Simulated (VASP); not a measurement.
A run of VASP 6.6.1 is set up as follows.

INCAR

```
SYSTEM = MgO
  PREC = Accurate
  ENCUT = 600
  EDIFF = 1E-6
  ISMEAR = 0
  SIGMA = 0.02
  LREAL = .FALSE.
  LASPH = .TRUE.
  NELM = 120
  ALGO = Normal
  ISIF = 2
  LWAVE = .FALSE.
  LCHARG = .FALSE.
  GGA = PS
  NBANDS = 11
  GGA_COMPAT = .FALSE.
```

Contents of KPOINTS:

```
Automatic mesh
0
G
  8 8 8
  0 0 0
```

Contents of POSCAR:

```
MgO
1.0
    0.0000000000      2.1284518581      2.0949934257
    2.1284518581      0.0000000000      2.0949934257
    2.1284518581      2.1284518581      0.0000000000
Mg O
1 1
Direct
    0.0000000000      0.0000000000      0.0000000000
    0.5000000000      0.5000000000      0.5000000000
```

Potentials or basis: VASP PAW PBE potentials, release 64 (Mg, O).

Launch:

```bash
$ cat potpaw_PBE.64/Mg/POTCAR potpaw_PBE.64/O/POTCAR > POTCAR
$ mpirun -np 1 vasp_std > vasp.out
```

What does it give for the pressure?

-2.9 GPa.

What does it give for the band gap on the k mesh?

4.47 eV.

Stress tensor (GPa, compression positive):
```
-3.89  0.00  0.00
 0.00 -3.89  0.00
 0.00  0.00 -0.84
```

Caveat: the cell differs from its parent crystal (strained cell); the PAW data sets were made with another functional, which shifts forces and pressure a little.

Time and hardware: the PBEsol single point behind this (2 atoms in its input) needed 25 s of wall time on one MPI rank of Intel Xeon 8481C. The host was shared with other jobs.
